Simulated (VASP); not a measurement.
# Y (Cmmm) in VASP: further runs, part 2 of 2

VASP 6.6.1. The steps go on from the part before.

**3. Relaxation of cell and atoms, PBE**

INCAR

```
SYSTEM = Y
PREC = Accurate
ENCUT = 600
EDIFF = 1E-6
ISMEAR = 0
SIGMA = 0.1
LREAL = .FALSE.
LASPH = .TRUE.
NELM = 60
ALGO = Normal
ISIF = 3
LWAVE = .FALSE.
LCHARG = .FALSE.
GGA = PE
IBRION = 2
NSW = 90
EDIFFG = -0.04
```

KPOINTS

```
Automatic mesh
0
G
  6 6 4
  0 0 0
```

POSCAR

```
Y
1.0
    2.0499403500     -3.1519330900      0.0000000000
    2.0499403500      3.1519330900      0.0000000000
    0.0000000000      0.0000000000      5.6558066100
Y
1
Direct
    0.0000000000      0.0000000000      0.0000000000
```

Potentials or basis: VASP PAW PBE potentials, release 64 (Y_sv).

On the command line:

```
$ cat potpaw_PBE.64/Y_sv/POTCAR > POTCAR
$ mpirun -np 1 vasp_std > vasp.out
```

OUTCAR:

```text
SYSTEM = Y
   PREC = Accurate
   ENCUT = 600
   EDIFF = 1E-6
   ISMEAR = 0
   LREAL = .FALSE.
   LASPH = .TRUE.
   NELM = 60
   ISIF = 3
   GGA = PE
   IBRION = 2
   NSW = 90
   EDIFFG = -0.04

 ion  position               nearest neighbor table
   1  0.000  0.000  0.000-

  LATTYP: Found a base centered orthorhombic cell.
 ALAT       =     4.0998807000
 B/A-ratio  =     1.5375730762
 C/A-ratio  =     1.3795051671

  Lattice vectors:

 A1 = (   2.0499403500,  -3.1519330900,   0.0000000000)
 A2 = (   2.0499403500,   3.1519330900,   0.0000000000)
 A3 = (   0.0000000000,   0.0000000000,   5.6558066100)

Analysis of symmetry for initial positions (statically):
=====================================================================
 Subroutine PRICEL returns:
 Original cell was already a primitive cell.

 Routine SETGRP: Setting up the symmetry group for a
 base centered orthorhombic supercell.

 Subroutine GETGRP returns: Found  8 space group operations
 (whereof  8 operations were pure point group operations)
 out of a pool of  8 trial point group operations.

The static configuration has the point symmetry D_2h.

Analysis of symmetry for dynamics (positions and initial velocities):
=====================================================================
 Subroutine PRICEL returns:
 Original cell was already a primitive cell.

 Routine SETGRP: Setting up the symmetry group for a
 base centered orthorhombic supercell.

 Subroutine GETGRP returns: Found  8 space group operations
 (whereof  8 operations were pure point group operations)
 out of a pool of  8 trial point group operations.

The dynamic configuration has the point symmetry D_2h.

 Subroutine INISYM returns: Found  8 space group operations
 (whereof  8 operations are pure point group operations),
 and found     1 'primitive' translations

----------------------------------------------------------------------------------------

                                     Primitive cell

  volume of cell :      73.0874

  direct lattice vectors                    reciprocal lattice vectors
     2.049940350 -3.151933090  0.000000000     0.243909536 -0.158632809  0.000000000
     2.049940350  3.151933090  0.000000000     0.243909536  0.158632809  0.000000000
     0.000000000  0.000000000  5.655806610     0.000000000  0.000000000  0.176809440

  length of vectors
     3.759911919  3.759911919  5.655806610     0.290957437  0.290957437  0.176809440

  position of ions in fractional coordinates (direct lattice)
     0.000000000  0.000000000  0.000000000

  ion indices of the primitive-cell ions
   primitive index   ion index
                 1           1

----------------------------------------------------------------------------------------

 KPOINTS: Automatic mesh

Automatic generation of k-mesh.
 Grid dimensions read from file:
 generate k-points for:    6    6    4

 Generating k-lattice:

  Cartesian coordinates                     Fractional coordinates (reciprocal lattice)
     0.040651589 -0.026438802  0.000000000     0.166666667  0.000000000  0.000000000
     0.040651589  0.026438802  0.000000000     0.000000000  0.166666667  0.000000000
     0.000000000  0.000000000  0.044202360     0.000000000  0.000000000  0.250000000

  Length of vectors
     0.048492906  0.048492906  0.044202360

  Shift w.r.t. Gamma in fractional coordinates (k-lattice)
     0.000000000  0.000000000  0.000000000

 Subroutine IBZKPT returns following result:
 ===========================================

 Found     39 irreducible k-points:

 Following reciprocal coordinates:
            Coordinates               Weight
  0.000000  0.000000  0.000000      1.000000
  0.166667  0.000000  0.000000      4.000000
  0.333333  0.000000  0.000000      4.000000
  0.500000  0.000000  0.000000      2.000000
  0.166667  0.166667  0.000000      2.000000
  0.333333  0.166667  0.000000      4.000000
[... 16 lines left out ...]
  0.333333  0.333333  0.250000      4.000000
  0.500000  0.333333  0.250000      8.000000
 [... further k-points ...]
   k-points           NKPTS =     39   k-points in BZ     NKDIM =     39   number of bands    NBANDS=      9
   number of dos      NEDOS =    301   number of ions     NIONS =      1
   total plane-waves  NPLWV =  43200
   dimension x,y,z NGX =    30 NGY =   30 NGZ =   48
   dimension x,y,z NGXF=    60 NGYF=   60 NGZF=   96
   ions per type =               1
   NGX,Y,Z   is equivalent  to a cutoff of  13.26, 13.26, 14.11 a.u.
   NGXF,Y,Z  is equivalent  to a cutoff of  26.53, 26.53, 28.22 a.u.
 SYSTEM =  Y
   PREC   = accura    normal or accurate (medium, high low for compatibility)
   ISTART =      0    job   : 0-new  1-cont  2-samecut
   ICHARG =      2    charge: 1-file 2-atom 10-const
   ISPIN  =      1    spin polarized calculation?
   LNONCOLLINEAR =      F non collinear calculations
   LSORBIT =      F    spin-orbit coupling
   LASPH  =      T    aspherical Exc in radial PAW
   ENCUT  =  600.0 eV  44.10 Ry    6.64 a.u.   7.51  7.51 11.30*2*pi/ulx,y,z
   NELM   =     60;   NELMIN=  2; NELMDL= -5     # of ELM steps
   EDIFF  = 0.1E-05   stopping-criterion for ELM
   LREAL  =      F    real-space projection
   EDIFFG = -.4E-01   stopping-criterion for IOM
   NSW    =     90    number of steps for IOM
   IBRION =      2    ionic relax: 0-MD 1-quasi-New 2-CG
   NFREE  =      1    steps in history (QN), initial steepest desc. (CG)
   ISIF   =      3    stress and relaxation
   ISYM   =      2    0-nonsym 1-usesym 2-fastsym
   POTIM  = 0.5000    time-step for ionic-motion
   TEBEG  =    0.0;   TEEND  =   0.0 temperature during run
   PSTRESS=    0.0 pullay stress
   NELECT =      11.0000    total number of electrons
   NUPDOWN=      -1.0000    fix difference up-down
   EMIN   =  10.00;   EMAX   =-10.00  energy-range for DOS
   EFERMI =   0.00;   METHOD = LEGACY
   ISMEAR =     0;   SIGMA  =   0.10  broadening in eV -4-tet -1-fermi 0-gaus
   EFERMI_NEDOS =   21; number of points for ismear=-14 and -15
   IALGO  =     38    algorithm
   IMIX   =      4    mixing-type and parameters
     AMIX     =   0.40;   BMIX     =  1.00
     AMIX_MAG =   1.60;   BMIX_MAG =  1.00
  volume/ion in A,a.u.               =      73.09       493.22
  Fermi-wavevector in a.u.,A,eV,Ry     =   0.870813  1.645598 10.317501  0.758315
  Thomas-Fermi vector in A             =   1.989831
   LORBIT       =      0    0 simple, 1 ext, 2 COOP (PROOUT), +10 PAW based schemes
   GGA     = PE    functional components
   LHFCALC =     F    Hartree Fock is set to
   AEXX    =    0.0000 exact exchange contribution
   IVDW    =     0    specifies the selected vdW correction
   LEPSILON=     F    determine dielectric tensor
   LRPA    =     F    only Hartree local field effects (RPA)
 conjugate gradient relaxation of ions
 non-spin polarized calculation
 Gauss-broadening in eV      SIGMA  =   0.10
  energy-cutoff  :      600.00
  volume of cell :       73.09
 maximum number of plane-waves:      2469
   NGX = 15   NGY = 15   NGZ = 23

--------------------------------------- Ionic step        1  -------------------------------------------

 number of electron      11.0000001 magnetization

 Free energy of the ion-electron system (eV)
  ---------------------------------------------------
  ext. energy  EPLUGINS =         0.00000000
  ---------------------------------------------------
  free energy    TOTEN  =        -4.80028328 eV

  energy without entropy =       -4.77801957  energy(sigma->0) =       -4.78915143

 E-fermi :  -0.0426     XC(G=0):  -6.5185

 val. band max:       -0.0451626640   @ k =   0.5000   0.5000   0.2500
 cond. band min:      -0.0227897114   @ k =  -0.3333   0.3333   0.2500
 fundamental gap:      0.0223729526
 Fermi energy:        -0.0426042044
[... 972 lines left out ...]
 k-point    24 :       0.5000    0.3333    0.2500
  band No.  band energies     occupation
      1     -38.7494      2.00000
      2     -19.1414      2.00000
      3     -18.8310      2.00000
      4     -18.5766      2.00000
      5       2.6438      2.00000
      6       3.5108      1.61487
      7       5.4207      0.00000
      8       6.2157      0.00000
      9       7.2214      0.00000

 [... further k-points ...]

[... ionic steps 4 to 16 ...]

--------------------------------------- Ionic step       17  -------------------------------------------

 number of electron      11.0000000 magnetization

------------------------ aborting loop because EDIFF is reached ----------------------------------------
[... 65 lines left out ...]
--------------------------------------- Ionic step       19  -------------------------------------------

 number of electron      11.0000000 magnetization

 Free energy of the ion-electron system (eV)
  ---------------------------------------------------
  ext. energy  EPLUGINS =         0.00000000
  ---------------------------------------------------
  free energy    TOTEN  =        -6.00785335 eV

  energy without entropy =       -5.98954827  energy(sigma->0) =       -5.99870081

 E-fermi :   2.8177     XC(G=0):  -9.3928

 val. band max:        2.7778161728   @ k =   0.3333   0.3333   0.0000
 cond. band min:       2.8365934993   @ k =   0.3333   0.3333   0.0000
 fundamental gap:      0.0587773265
 Fermi energy:         2.8176926684
[... 316 lines left out ...]
  FREE ENERGIE OF THE ION-ELECTRON SYSTEM (eV)
  ---------------------------------------------------
  free  energy   TOTEN  =        -6.0078533524 eV

  energy  without entropy=       -5.9895482711  energy(sigma->0) =       -5.99870081

 reached required accuracy - stopping structural energy minimisation
```

CONTCAR:

```text
Y
   1.00000000000000
     1.7136683932850294   -2.9924066819489350    0.0000000000000000
     1.7136683932850294    2.9924066819489350    0.0000000000000000
     0.0000000000000000    0.0000000000000000    3.2112749662525952
  Y
     1
Direct
     0.0000000000000000    0.0000000000000000    0.0000000000000000

  0.00000000E+00  0.00000000E+00  0.00000000E+00
```

Run time: 3 min. Hardware: 1 thread of Intel Xeon 6975P-C (Granite Rapids), shared host; peak memory 0.27 GiB.

What came out:

```yaml
Free_energy: -6.0079 eV
Relaxed_volume: 32.93 Å³/atom
Relaxed_cell: a = 3.448 Å, b = 3.448 Å, c = 3.211 Å, α = 90.00°, β = 90.00°, γ = 120.40°
Space_group_after_relaxing_to_0.1_Å: P6/mmm (No. 191)
Energy_gained_by_relaxing: 1207.6 meV/atom
Ionic_steps: 19
Pressure_after_relaxing: 0.0 GPa
Band_gap_on_the_k_mesh: zero (an odd number of electrons rules out a gap without spin polarisation)
```

Step by step:
| step | energy change (eV) | largest force (eV/Å) | pressure (GPa) | volume (Å³) |
| --- | --- | --- | --- | --- |
| 1 | 0.0000 | 0.0000 | -4.44 | 73.09 |
| 2 | -0.4296 | 0.0000 | -1.94 | 53.65 |
| 3 | -0.4511 | 0.0000 | -0.81 | 50.08 |
| 4 | -0.7336 | 0.0000 | -0.67 | 42.98 |
| 5 | -0.4057 | 0.0000 | 22.79 | 23.00 |
| 6 | -0.9277 | 0.0000 | 0.28 | 37.74 |
| 7 | -1.0407 | 0.0000 | 6.22 | 28.54 |
| 8 | -1.0539 | 0.0000 | 2.07 | 33.01 |
| 9 | -1.0687 | 0.0000 | 2.64 | 31.84 |
| 10 | -1.1792 | 0.0000 | 1.83 | 31.43 |
| 11 | -1.1903 | 0.0000 | 1.58 | 31.60 |
| 12 | -1.2055 | 0.0000 | -0.45 | 33.37 |
| 13 | -1.2055 | 0.0000 | -0.34 | 33.27 |
| 14 | -1.2072 | 0.0000 | -0.01 | 32.95 |
| 15 | -1.2074 | 0.0000 | 0.13 | 32.80 |
| 16 | -1.2074 | 0.0000 | 0.20 | 32.75 |
| 17 | -1.2074 | 0.0000 | 0.21 | 32.77 |
| 18 | -1.2074 | 0.0000 | 0.14 | 32.79 |
| 19 | -1.2076 | 0.0000 | 0.04 | 32.93 |

Final structure:
```
CELL_PARAMETERS angstrom
1.71367 -2.99241 0.00000
1.71367 2.99241 0.00000
0.00000 0.00000 3.21127
ATOMIC_POSITIONS crystal
Y 0.00000 0.00000 0.00000
```

Levels at points of the mesh, in eV from the Fermi level:
```csv
k point,band 2,band 3,band 4,band 5,band 6,band 7,band 8,band 9
"(0.00, 0.00, 0.00)",-22.35,-22.34,-22.33,-4.43,-0.39,1.86,1.99,5.66
"(0.50, 0.00, 0.00)",-22.98,-22.49,-22.26,-1.74,0.11,0.76,3.26,5.49
"(0.50, 0.50, 0.00)",-22.97,-22.48,-22.26,-1.75,0.10,0.71,3.27,5.19
"(0.00, 0.00, 0.50)",-23.13,-22.27,-22.27,-1.69,0.20,2.52,2.64,3.20
"(0.50, 0.00, 0.50)",-23.01,-22.86,-22.41,-1.50,-0.20,2.20,4.41,4.54
"(0.50, 0.50, 0.50)",-23.01,-22.86,-22.40,-1.51,-0.20,2.27,4.36,4.47
```

Caveat: the volume moved by over 15 % at a fixed basis, so the end points are rough.

The gap in the log of VASP goes by the Fermi energy; the results here count the filled bands.